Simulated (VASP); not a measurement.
Input of a VASP 6.6.1 run:

INCAR

```
SYSTEM = KCl
PREC     = Accurate       ! precision mode
ENCUT    = 520            ! plane-wave cutoff, eV
EDIFF    = 1E-6           ! SCF threshold, eV
ISMEAR   = -1             ! smearing method
SIGMA    = 0.026          ! smearing width, eV
LREAL    = Auto         
LASPH    = .True.         ! aspherical terms in the spheres
NELM     = 60             ! most SCF steps
ALGO     = Normal         ! electronic algorithm
ISIF     = 2              ! what is computed and relaxed
LWAVE    = .False.        ! write WAVECAR
LCHARG   = .True.         ! write CHGCAR
GGA      = PE             ! functional
LELF     = .True.         ! ELF
LVHAR    = .True.       
NBANDS   = 78             ! bands
```

KPOINTS

```
regular mesh
0
Gamma
  2 2 2
  0 0 0
```

The input POSCAR:

```
KCl
1.0
    7.5416171863      0.0000000000      0.0000000000
    0.0000000000      7.5416171863      0.0000000000
    0.0000000000      0.0000000000      7.5416171863
K Cl
8 8
Direct
   -0.0104546542      0.0047971143     -0.0052735374
   -0.0032113802      0.0164918209      0.5019619674
    0.0041639610      0.5153026074     -0.0021342902
    0.0078053551      0.4918808405      0.5024385230
    0.4988106539     -0.0198514452     -0.0057628223
    0.4981690143     -0.0125687896      0.4986413268
    0.5188812828      0.4843275533     -0.0074420378
    0.4999462193      0.5011031330      0.5004044765
    0.2367201829      0.2560949399      0.2655130790
    0.2420734114      0.2515277497      0.7489213335
    0.2576016459      0.7507875115      0.2481795288
    0.2409526969      0.7514319356      0.7582613727
    0.7463458912      0.2454302511      0.2475276793
    0.7495037020      0.2589841080      0.7492166283
    0.7593966730      0.7357903302      0.2570949907
    0.7518429880      0.7703761483      0.7442186286
```

Potentials or basis: VASP PAW PBE potentials, release 64 (K_sv, Cl).

The run is started by

```console
$ cat potpaw_PBE.64/K_sv/POTCAR potpaw_PBE.64/Cl/POTCAR > POTCAR
$ mpirun -np 1 vasp_std > vasp.out
```

Predict the largest force.

0.356 eV/Å.

What does it give for the pressure?

1.4 GPa.

Estimate the band gap on the k mesh.

5.00 eV.

Forces in eV/Å, atoms in the order of the input:
```
K    0.126  0.071  0.136
K    0.006 -0.222 -0.062
K    0.061 -0.149  0.082
K   -0.113  0.229 -0.023
K   -0.068  0.162  0.113
K   -0.053  0.183 -0.061
K   -0.239  0.102  0.140
K   -0.005 -0.052 -0.048
Cl   0.211 -0.086 -0.273
Cl   0.177 -0.039  0.174
Cl  -0.003  0.019  0.047
Cl   0.150 -0.015 -0.151
Cl  -0.087 -0.085  0.003
Cl  -0.027 -0.008 -0.045
Cl  -0.065  0.126 -0.117
Cl  -0.072 -0.236  0.086
```

Caveat: the atoms stand as in a frame of molecular dynamics. PBE gaps usually lie below the measured ones, often by a third to a half.

Timing: the PBE single point behind this (16 atoms in its input) took 3.8 min (wall time) on one MPI rank of Intel Xeon Platinum 8559C (Emerald Rapids). The host was shared with other jobs.
